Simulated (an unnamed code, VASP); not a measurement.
Two plane-wave programs on FeO

```
Fe O
1.0
     0.00000    2.20255   -2.20255
     0.00000    2.20255    2.20255
     4.40510    0.00000    0.00000
Fe O
2 2
Cartesian
  0.0000 0.0000 0.0000
  2.2025 2.2025 0.0000
  2.2025 2.2025 2.2025
  4.4051 4.4051 2.2025
```

Alike in both runs: task single point; functional PBE; k mesh 5 × 5 × 3; occupations gaussian, width 0.05 eV; collinear spin; Hubbard terms Fe d U = 4.0 eV.

|  | VASP | unnamed code |
| --- | --- | --- |
| version | VASP 6.6.1 | unnamed code |
| potentials or method | VASP PAW PBE potentials, release 64 (Fe_sv, O) | scalar-relativistic, plane waves, PAW |
| plane-wave cutoff (eV) | 700 | 420 |
| valence electrons in the cell | 44 | 44 |

|  | VASP | unnamed code | unnamed code less VASP |
| --- | --- | --- | --- |
| pressure (GPa) | -9.9 | 0.1 | +10.08 |
| net moment per atom (μB) | 2.01 | 2.00 | -0.007 |
| size of the moment on the site where the two differ most (μB) | 3.67 | 3.52 | -0.150 |

Site moments also hang on the region over which each program counts them. The programs project onto different local orbitals, so the same U acts differently, and such runs can settle in different states. The unnamed code's warnings: stability check not made.

The k mesh is coarse, so the values compare programs but aren't converged.

Time and hardware:

|  | VASP | unnamed code |
| --- | --- | --- |
| wall time | not given | 58 s |
| run on | 1 core | 2 threads |
| processor | Intel Xeon Platinum 8375C (Ice Lake) | Intel Xeon Platinum 8488C (Sapphire Rapids) |
| launch command | `mpirun -np 1 vasp_std > vasp.out` | `dft run input.yaml --threads 2 --pin off --max-ram 5120MiB --backend cpu --events-out ev --progress --plain --runs-dir out` |

Each time is that of a single run on a host shared with other jobs, which can slow it. A time includes anything else that the run computed. The unnamed code was a development build.
